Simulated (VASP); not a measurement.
Here is a VASP 6.6.1 calculation.

File POSCAR:

```
NbP
1.0
   -1.6751388313      1.6751388313      5.7656061524
    1.6751388313     -1.6751388313      5.7656061524
    1.6751388313      1.6751388313     -5.7656061524
Nb P
2 2
Direct
    0.4997599240      0.4997599240      0.0000000000
    0.2497599240      0.7497599240      0.5000000000
    0.0828686460      0.0828686460      0.0000000000
    0.8328686460      0.3328686460      0.5000000000
```

Contents of INCAR.step1:

```
PREC = Accurate
ENCUT = 550
ISMEAR = 0
SIGMA = 0.05
LREAL = F
LASPH = T
NELM = 120
NBANDS = 26
GGA = PE
ALGO = Normal
EDIFF = 1E-5
LWAVE = T
LCHARG = F
GGA_COMPAT = F
```

File INCAR.step2:

```
PREC = Accurate
ENCUT = 550
EDIFF = 1E-6
ISMEAR = 0
SIGMA = 0.05
LREAL = F
LASPH = T
NELM = 120
ALGO = Normal
ISIF = 2
LWAVE = F
LCHARG = F
METAGGA = R2SCAN
LMIXTAU = T
IVDW = 13
VDW_S6 = 1.0
VDW_S8 = 0.6018749
VDW_A1 = 0.51559235
VDW_A2 = 5.77342911
NBANDS = 26
ISTART = 1
GGA_COMPAT = F
```

KPOINTS

```
regular mesh
0
Gamma
  10 10 10
```

Potentials or basis: VASP PAW PBE potentials, release 64 (Nb_sv, P).

Launch:

```console
$ cat potpaw_PBE.64/Nb_sv/POTCAR potpaw_PBE.64/P/POTCAR > POTCAR
$ cp INCAR.step1 INCAR
$ mpirun -np 1 vasp_std > vasp.out
$ cp INCAR.step2 INCAR
$ mpirun -np 1 vasp_std > vasp.out
```

Task: What does it give for the pressure?

Result: -4.1 GPa.

Task: Predict the band gap on the k mesh.

Result: Zero (bands 18 and 19 overlap by 0.11 eV).

Stress tensor (GPa, compression positive):
```
-4.13  0.00  0.00
 0.00 -4.13  0.00
 0.00  0.00 -4.05
```

Caveat: the cell stands under tension; the PAW data sets were made with another functional, which shifts forces and pressure a little.

The r2SCAN+D4 single point behind this (4 atoms in its input) took 50 min on one MPI rank of virtual AMD Turin. The host was shared with other jobs.
